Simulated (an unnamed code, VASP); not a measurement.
## Pd: VASP beside the unnamed code

```
CELL_PARAMETERS angstrom
0.00000 1.92028 1.92028
1.92028 0.00000 1.92028
1.92028 1.92028 0.00000
ATOMIC_POSITIONS crystal
Pd 0.00000 0.00000 0.00000
```

Alike in both runs: task single point; functional LDA; k mesh 14 × 14 × 14; occupations fermi-dirac, width 0.01 eV; collinear spin.

```csv
,VASP,unnamed code
version,VASP 6.6.1,unnamed code
potentials or method,"VASP PAW LDA potentials, release 64 (Pd), cutoff 520 eV","plane waves (420 eV) with PAW, scalar-relativistic"
valence electrons in the cell,10,18
```

```tsv
	VASP	unnamed code	unnamed code less VASP
pressure (GPa)	0.4	0.1	-0.27
net moment per atom (μB)	0.32	0.32	+0.007
size of the moment on the site where the two differ most (μB)	0.31	0.32	+0.007
```

LDA's correlation is that of Perdew and Zunger in VASP and of Perdew and Wang (1992) in the unnamed code. Site moments also hang on the region over which each program counts them. VASP's potentials hold 10 valence electrons a cell and the unnamed code's 18, so a difference there can come from the potentials and not from the codes.

How long it took:

|  | VASP | unnamed code |
| --- | --- | --- |
| wall time | not given | 3.4 s |
| run on | 1 core | 2 threads |
| processor | Intel Xeon Platinum 8375C (Ice Lake) | Arm Neoverse V1 |
| launch command | `mpirun -np 1 vasp_std > vasp.out` | `dft run input.yaml --threads 2 --pin off --max-ram 5120MiB --backend cpu --events-out ev --progress --plain --runs-dir out` |

Each run was timed once on a shared host, so it is rough. A run may also have computed things that aren't shown. The unnamed code was a development build. These times show the scale of the cost.
